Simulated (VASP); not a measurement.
# TiSe2 (P-3m1) in VASP: a series of runs

TiSe2 is run at these levels: b88 exchange, pbe correlation; tasks: single point.

Everything below comes from runs of VASP 6.6.1. Logs are shortened: lines on timing, memory, paths and dates and some standing lists are left out, and cuts for length are marked.

## Step 1: The cell of the first run

It takes space group P-3m1 (No. 164, trigonal). Conventional cell: a = 3.559 Å, b = 3.559 Å, c = 6.044 Å, α = 90.00°, β = 90.00°, γ = 120.00°. Within 3.4 Å of Se (site symmetry 3m) lie 3 Ti at 2.57 Å. Within 3.4 Å of Ti (site symmetry -3m) lie 6 Se at 2.57 Å.

## Step 2: Single point, b88 exchange, pbe correlation

Contents of INCAR:

```
SYSTEM = TiSe2
PREC = Accurate
ENCUT = 500
EDIFF = 1E-6
ISMEAR = -1
SIGMA = 0.05
LREAL = .False.
LASPH = .True.
NELM = 120
ALGO = Normal
ISIF = 2
LWAVE = .False.
LCHARG = .False.
GGA = LIBXC
LIBXC1 = GGA_X_B88
LIBXC2 = GGA_C_PBE
NBANDS = 19
GGA_COMPAT = .False.
```

Contents of KPOINTS:

```
Automatic mesh
0
Gamma
  9 9 5
  0 0 0
```

Contents of POSCAR:

```
TiSe2
1.0
    3.5594179010      0.0000000000      0.0000000000
   -1.7797089505      3.0825463250      0.0000000000
    0.0000000000      0.0000000000      6.0437627482
Se Ti
2 1
Direct
    0.6666666667      0.3333333333      0.7448000000
    0.3333333333      0.6666666667      0.2552000000
    0.0000000000      0.0000000000      0.0000000000
```

Potentials or basis: VASP PAW PBE potentials, release 64 (Se, Ti_sv).

On the command line:

```sh
cat potpaw_PBE.64/Se/POTCAR potpaw_PBE.64/Ti_sv/POTCAR > POTCAR
mpirun -np 1 vasp_std > vasp.out
```

OUTCAR:

```text
SYSTEM = TiSe2
   PREC = Accurate
   ENCUT = 500
   EDIFF = 1E-6
   ISMEAR = -1
   LREAL = .False.
   LASPH = .True.
   NELM = 120
   ISIF = 2
   GGA = LIBXC

 ion  position               nearest neighbor table
   1  0.667  0.333  0.745-   3 2.57   3 2.57   3 2.57
   2  0.333  0.667  0.255-   3 2.57   3 2.57   3 2.57
   3  0.000  0.000  0.000-   1 2.57   2 2.57   1 2.57   2 2.57   1 2.57   2 2.57

  LATTYP: Found a hexagonal cell.
 ALAT       =     3.5594179010
 C/A-ratio  =     1.6979638009

  Lattice vectors:

 A1 = (   3.5594179010,   0.0000000000,   0.0000000000)
 A2 = (  -1.7797089505,   3.0825463250,   0.0000000000)
 A3 = (   0.0000000000,   0.0000000000,   6.0437627482)

Analysis of symmetry for initial positions (statically):
=====================================================================
 Subroutine PRICEL returns:
 Original cell was already a primitive cell.

 Routine SETGRP: Setting up the symmetry group for a
 hexagonal supercell.

 Subroutine GETGRP returns: Found 12 space group operations
 (whereof 12 operations were pure point group operations)
 out of a pool of 24 trial point group operations.

The static configuration has the point symmetry D_3d.

Analysis of symmetry for dynamics (positions and initial velocities):
=====================================================================
 Subroutine PRICEL returns:
 Original cell was already a primitive cell.

 Routine SETGRP: Setting up the symmetry group for a
 hexagonal supercell.

 Subroutine GETGRP returns: Found 12 space group operations
 (whereof 12 operations were pure point group operations)
 out of a pool of 24 trial point group operations.

The dynamic configuration has the point symmetry D_3d.

 Subroutine INISYM returns: Found 12 space group operations
 (whereof 12 operations are pure point group operations),
 and found     1 'primitive' translations

----------------------------------------------------------------------------------------

                                     Primitive cell

  volume of cell :      66.3126

  direct lattice vectors                    reciprocal lattice vectors
     3.559417901  0.000000000  0.000000000     0.280944814  0.162203564  0.000000000
    -1.779708951  3.082546325  0.000000000     0.000000000  0.324407128  0.000000000
     0.000000000  0.000000000  6.043762748     0.000000000  0.000000000  0.165459837

  length of vectors
     3.559417901  3.559417901  6.043762748     0.324407128  0.324407128  0.165459837

  position of ions in fractional coordinates (direct lattice)
     0.666666667  0.333333333  0.744800000
     0.333333333  0.666666667  0.255200000
     0.000000000  0.000000000  0.000000000

  ion indices of the primitive-cell ions
   primitive index   ion index
                 1           1
                 2           2
                 3           3

----------------------------------------------------------------------------------------

 KPOINTS: Automatic mesh

Automatic generation of k-mesh.
 Grid dimensions read from file:
 generate k-points for:    9    9    5

 Generating k-lattice:

  Cartesian coordinates                     Fractional coordinates (reciprocal lattice)
     0.031216090  0.018022618  0.000000000     0.111111111  0.000000000  0.000000000
     0.000000000  0.036045236  0.000000000     0.000000000  0.111111111  0.000000000
     0.000000000  0.000000000  0.033091967     0.000000000  0.000000000  0.200000000

  Length of vectors
     0.036045236  0.036045236  0.033091967

  Shift w.r.t. Gamma in fractional coordinates (k-lattice)
     0.000000000  0.000000000  0.000000000

 Subroutine IBZKPT returns following result:
 ===========================================

 Found     50 irreducible k-points:

 Following reciprocal coordinates:
            Coordinates               Weight
  0.000000  0.000000  0.000000      1.000000
  0.111111  0.000000  0.000000      6.000000
  0.222222 -0.000000  0.000000      6.000000
  0.333333  0.000000  0.000000      6.000000
  0.444444 -0.000000  0.000000      6.000000
  0.111111  0.111111  0.000000      6.000000
[... 16 lines left out ...]
  0.222222  0.111111  0.200000     12.000000
 -0.111111  0.333333  0.200000     12.000000
 [... further k-points ...]
   k-points           NKPTS =     50   k-points in BZ     NKDIM =     50   number of bands    NBANDS=     19
   number of dos      NEDOS =    301   number of ions     NIONS =      3
   total plane-waves  NPLWV =  37632
   dimension x,y,z NGX =    28 NGY =   28 NGZ =   48
   dimension x,y,z NGXF=    56 NGYF=   56 NGZF=   96
   ions per type =               2   1
   NGX,Y,Z   is equivalent  to a cutoff of  13.08, 13.08, 13.20 a.u.
   NGXF,Y,Z  is equivalent  to a cutoff of  26.16, 26.16, 26.41 a.u.
 SYSTEM =  TiSe2
   PREC   = accura    normal or accurate (medium, high low for compatibility)
   ISTART =      0    job   : 0-new  1-cont  2-samecut
   ICHARG =      2    charge: 1-file 2-atom 10-const
   ISPIN  =      1    spin polarized calculation?
   LNONCOLLINEAR =      F non collinear calculations
   LSORBIT =      F    spin-orbit coupling
   LASPH  =      T    aspherical Exc in radial PAW
   ENCUT  =  500.0 eV  36.75 Ry    6.06 a.u.   6.49  6.49 11.02*2*pi/ulx,y,z
   NELM   =    120;   NELMIN=  2; NELMDL= -5     # of ELM steps
   EDIFF  = 0.1E-05   stopping-criterion for ELM
   LREAL  =      F    real-space projection
   EDIFFG = 0.1E-04   stopping-criterion for IOM
   NSW    =      0    number of steps for IOM
   IBRION =     -1    ionic relax: 0-MD 1-quasi-New 2-CG
   NFREE  =      0    steps in history (QN), initial steepest desc. (CG)
   ISIF   =      2    stress and relaxation
   ISYM   =      2    0-nonsym 1-usesym 2-fastsym
   POTIM  = 0.5000    time-step for ionic-motion
   TEBEG  =    0.0;   TEEND  =   0.0 temperature during run
   PSTRESS=    0.0 pullay stress
   NELECT =      24.0000    total number of electrons
   NUPDOWN=      -1.0000    fix difference up-down
   EMIN   =  10.00;   EMAX   =-10.00  energy-range for DOS
   EFERMI =   0.00;   METHOD = LEGACY
   ISMEAR =    -1;   SIGMA  =   0.05  broadening in eV -4-tet -1-fermi 0-gaus
   EFERMI_NEDOS =   21; number of points for ismear=-14 and -15
   IALGO  =     38    algorithm
   IMIX   =      4    mixing-type and parameters
     AMIX     =   0.40;   BMIX     =  1.00
     AMIX_MAG =   1.60;   BMIX_MAG =  1.00
  volume/ion in A,a.u.               =      22.10       149.17
  Fermi-wavevector in a.u.,A,eV,Ry     =   1.166666  2.204679 18.519023  1.361110
  Thomas-Fermi vector in A             =   2.303176
   LORBIT       =      0    0 simple, 1 ext, 2 COOP (PROOUT), +10 PAW based schemes
   GGA     = LIBXC    functional components
   LHFCALC =     F    Hartree Fock is set to
   AEXX    =    0.0000 exact exchange contribution
   IVDW    =     0    specifies the selected vdW correction
   LEPSILON=     F    determine dielectric tensor
   LRPA    =     F    only Hartree local field effects (RPA)
 non-spin polarized calculation
  energy-cutoff  :      500.00
  volume of cell :       66.31
 maximum number of plane-waves:      1708
 NGX is ok and might be reduce to    28
   NGX = 13   NGY = 13   NGZ = 23

 number of electron      23.9999999 magnetization

 Free energy of the ion-electron system (eV)
  ---------------------------------------------------
  ext. energy  EPLUGINS =         0.00000000
  ---------------------------------------------------
  free energy    TOTEN  =       -17.81074569 eV

  energy without entropy =      -17.80402146  energy(sigma->0) =      -17.80738358

 E-fermi :   4.5531     XC(G=0):  -9.9246

 val. band max:        4.5314183806   @ k =   0.4444  -0.0000   0.4000
 cond. band min:       4.5780961094   @ k =   0.0000   0.4444   0.2000
 fundamental gap:      0.0466777288
 Fermi energy:         4.5530949094

 k-point     1 :       0.0000    0.0000    0.0000
  band No.  band energies     occupation
      1     -53.1064      2.00000
      2     -29.3416      2.00000
      3     -29.3388      2.00000
      4     -29.3388      2.00000
      5      -9.3025      2.00000
      6      -7.9406      2.00000
[... 11 lines left out ...]
     18      10.1832      0.00000
     19      10.2322      0.00000

 k-point     2 :       0.1111    0.0000    0.0000
  band No.  band energies     occupation
      1     -53.1056      2.00000
      2     -29.3482      2.00000
      3     -29.3409      2.00000
      4     -29.3396      2.00000
      5      -9.1753      2.00000
      6      -7.8974      2.00000
[... 11 lines left out ...]
     18      10.9139      0.00000
     19      11.0790      0.00000

 k-point     3 :       0.2222   -0.0000    0.0000
  band No.  band energies     occupation
      1     -53.1036      2.00000
      2     -29.3720      2.00000
      3     -29.3464      2.00000
      4     -29.3345      2.00000
      5      -8.8230      2.00000
      6      -7.7887      2.00000
[... 11 lines left out ...]
     18      11.5896      0.00000
     19      12.0485      0.00000

 k-point     4 :       0.3333    0.0000    0.0000
  band No.  band energies     occupation
      1     -53.1014      2.00000
      2     -29.3989      2.00000
      3     -29.3525      2.00000
      4     -29.3287      2.00000
      5      -8.3418      2.00000
      6      -7.6789      2.00000
[... 407 lines left out ...]
     18      12.0737      0.00000
     19      12.2023      0.00000

 k-point    23 :       0.2222    0.1111    0.2000
  band No.  band energies     occupation
      1     -53.1021      2.00000
      2     -29.3873      2.00000
      3     -29.3534      2.00000
      4     -29.3306      2.00000
      5      -8.4381      2.00000
      6      -7.8094      2.00000
[... 11 lines left out ...]
     18      11.6415      0.00000
     19      12.7216      0.00000

 k-point    24 :      -0.1111    0.3333    0.2000
  band No.  band energies     occupation
      1     -53.1021      2.00000
      2     -29.3873      2.00000
      3     -29.3534      2.00000
      4     -29.3306      2.00000
      5      -8.4625      2.00000
      6      -7.7755      2.00000
[... 11 lines left out ...]
     18      11.6238      0.00000
     19      12.0591      0.00000

 [... further k-points ...]

------------------------ aborting loop because EDIFF is reached ----------------------------------------

  FORCE on cell =-STRESS in cart. coord.  units (eV):
  Direction    XX          YY          ZZ          XY          YZ          ZX
  --------------------------------------------------------------------------------------
  -------------------------------------------------------------------------------------
  Total       -0.2107208     -0.2107208      0.2216565      0.0000000      0.0000000      0.0000000
  in kB       -5.0912209     -5.0912209      5.3554377      0.0000000      0.0000000      0.0000000
  external PRESSURE =      -1.6090014 kB  Pullay stress =       0.0000000 kB

 VOLUME and BASIS-vectors are now :
 -----------------------------------------------------------------------------
  energy-cutoff  :      500.00
  volume of cell :       66.31
      direct lattice vectors                 reciprocal lattice vectors
     3.559417901  0.000000000  0.000000000     0.280944814  0.162203564  0.000000000
    -1.779708951  3.082546325  0.000000000     0.000000000  0.324407128  0.000000000
     0.000000000  0.000000000  6.043762748     0.000000000  0.000000000  0.165459837

 POSITION                                       TOTAL-FORCE (eV/Angst)
 -----------------------------------------------------------------------------------
      1.77971      1.02752      4.50139         0.000000     -0.000000      0.123898
     -0.00000      2.05503      1.54237        -0.000000      0.000000     -0.123898
      0.00000      0.00000      0.00000        -0.000000      0.000000      0.000000
 -----------------------------------------------------------------------------------
    total drift:                                0.000000     -0.000000     -0.000000

  FREE ENERGIE OF THE ION-ELECTRON SYSTEM (eV)
  ---------------------------------------------------
  free  energy   TOTEN  =       -17.8107456910 eV

  energy  without entropy=      -17.8040214619  energy(sigma->0) =      -17.80738358
```

It took 41 s on 1 thread of AMD EPYC 9R45 (Zen 5), shared host; peak memory 0.18 GiB.

Results:

```
Free energy            : -17.8107 eV
Pressure               : -0.2 GPa
Largest force          : 0.124 eV/Å
Band gap on the k mesh : zero (bands 12 and 13 overlap by 0.54 eV)
```

Forces on the atoms (eV/Å):
```
Se   0.000  0.000  0.124
Se   0.000  0.000 -0.124
Ti   0.000  0.000  0.000
```

Levels at points of the mesh, in eV from the Fermi level:
| k point | band 10 | band 11 | band 12 | band 13 | band 14 | band 15 |
| --- | --- | --- | --- | --- | --- | --- |
| (0.00, 0.00, 0.00) | 0.15 | 0.43 | 0.43 | 0.44 | 0.44 | 0.64 |

Caveat: the PAW data sets were made with another functional, which shifts forces and pressure a little.

## Step 3: Single point, b88 exchange, pbe correlation

This run uses another cell than the first one, of 22.54 Å³/atom.

Contents of INCAR:

```
SYSTEM = TiSe2
PREC = Accurate ; ENCUT = 500
EDIFF = 1E-6 ; ISMEAR = -1
SIGMA = 0.05 ; LREAL = .False.
LASPH = .True. ; NELM = 120
ALGO = Normal ; ISIF = 2
LWAVE = .False. ; LCHARG = .False.
GGA = LIBXC ; LIBXC1 = GGA_X_B88
LIBXC2 = GGA_C_PBE ; NBANDS = 19
GGA_COMPAT = .False.
```

Contents of KPOINTS:

```
regular mesh
0
Gamma
  9 9 5
  0 0 0
```

Contents of POSCAR:

```
TiSe2
1.0
    3.5825316519      0.0000000000      0.0000000000
   -1.7912658260      3.1025634204      0.0000000000
    0.0000000000      0.0000000000      6.0830090605
Se Ti
2 1
Direct
    0.6666666667      0.3333333333      0.7448000000
    0.3333333333      0.6666666667      0.2552000000
    0.0000000000      0.0000000000      0.0000000000
```

Potentials or basis: VASP PAW PBE potentials, release 64 (Se, Ti_sv).

On the command line:

```sh
cat potpaw_PBE.64/Se/POTCAR potpaw_PBE.64/Ti_sv/POTCAR > POTCAR
mpirun -np 1 vasp_std > vasp.out
```

Run time: 44 s. Hardware: 1 thread of AMD EPYC 9R45 (Zen 5), shared host; peak memory 0.18 GiB.

The run converged. Its results:

| Property | Result |
| --- | --- |
| Free energy | -17.8035 eV |
| Pressure | -1.6 GPa |
| Largest force | 0.305 eV/Å |
| Band gap on the k mesh | zero (bands 12 and 13 overlap by 0.50 eV) |

Forces on the atoms (eV/Å):
```
Se   0.000  0.000  0.305
Se   0.000  0.000 -0.305
Ti   0.000  0.000  0.000
```

Stress tensor (GPa, compression positive):
```
-1.98  0.00  0.00
 0.00 -1.98  0.00
 0.00  0.00 -0.97
```

Levels at points of the mesh, in eV from the Fermi level:
```csv
k point,band 8,band 9,band 10,band 11,band 12,band 13,band 14,band 15,band 16,band 17
"(0.00, 0.00, 0.00)",-2.24,-2.24,0.13,0.40,0.40,0.43,0.43,0.63,3.12,3.12
```

Caveat: the PAW data sets were made with another functional, which shifts forces and pressure a little.

## Step 4: Single point, b88 exchange, pbe correlation

This run uses another cell than the first one, of 22.97 Å³/atom.

Contents of INCAR:

```
SYSTEM = TiSe2
PREC = Accurate
ENCUT = 500
EDIFF = 1E-6
ISMEAR = -1
SIGMA = 0.05
LREAL = .False.
LASPH = .True.
NELM = 120
ALGO = Normal
ISIF = 2
LWAVE = .False.
LCHARG = .True.
GGA = LIBXC
LIBXC1 = GGA_X_B88
LIBXC2 = GGA_C_PBE
LELF = .True.
LVHAR = .True.
NBANDS = 19
GGA_COMPAT = .False.
```

KPOINTS is that of step 3.

Contents of POSCAR:

```
TiSe2
1.0
    3.6053509401      0.0000000000      0.0000000000
   -1.8026754700      3.1223255037      0.0000000000
    0.0000000000      0.0000000000      6.1217553858
Se Ti
2 1
Direct
    0.6666666667      0.3333333333      0.7448000000
    0.3333333333      0.6666666667      0.2552000000
    0.0000000000      0.0000000000      0.0000000000
```

On the command line:

```sh
cat potpaw_PBE.64/Se/POTCAR potpaw_PBE.64/Ti_sv/POTCAR > POTCAR
mpirun -np 1 vasp_std > vasp.out
```

It took 44 s on 1 thread of AMD EPYC 9R45 (Zen 5), shared host; peak memory 0.19 GiB.

Results (log left out):

| Property | Result |
| --- | --- |
| Free energy | -17.7850 eV |
| Pressure | -3.0 GPa |
| Largest force | 0.474 eV/Å |
| Band gap on the k mesh | zero (bands 12 and 13 overlap by 0.46 eV) |

Forces in eV/Å, atoms in the order of the input:
```
Se   0.000  0.000  0.474
Se   0.000  0.000 -0.474
Ti   0.000  0.000  0.000
```

Stress tensor (GPa, compression positive):
```
-3.29  0.00  0.00
 0.00 -3.29  0.00
 0.00  0.00 -2.31
```

Levels at points of the mesh, in eV from the Fermi level:
```tsv
k point	band 8	band 9	band 10	band 11	band 12	band 13	band 14	band 15	band 16	band 17
(0.00, 0.00, 0.00)	-2.20	-2.20	0.11	0.37	0.37	0.42	0.42	0.62	3.04	3.04
```

Caveat: the PAW data sets were made with another functional, which shifts forces and pressure a little.

## Step 5: Summary

| cell | gap on the mesh (eV) | pressure (GPa) | largest force (eV/Å) |
| --- | --- | --- | --- |
| a = 3.559, b = 3.559, c = 6.044 Å, angles 90.0, 90.0, 120.0°, 3 atoms | none | -0.2 | 0.12 |
| a = 3.583, b = 3.583, c = 6.083 Å, angles 90.0, 90.0, 120.0°, 3 atoms | none | -1.6 | 0.31 |
| a = 3.605, b = 3.605, c = 6.122 Å, angles 90.0, 90.0, 120.0°, 3 atoms | none | -3.0 | 0.47 |

Alike in all rows: task single point; level b88 exchange, pbe correlation; potentials or basis VASP PAW PBE potentials, release 64 (Se, Ti_sv); no spin polarisation; k mesh 9 × 9 × 5; cutoff (eV) 500; smearing fermi-dirac 0.05 eV.

Caveats: the PAW data sets were made with another functional, which shifts forces and pressure a little.

Total energies depend on the potentials used, so only differences within one code and one set of settings carry meaning.

The gap in the log of VASP goes by the Fermi energy; the results here count the filled bands.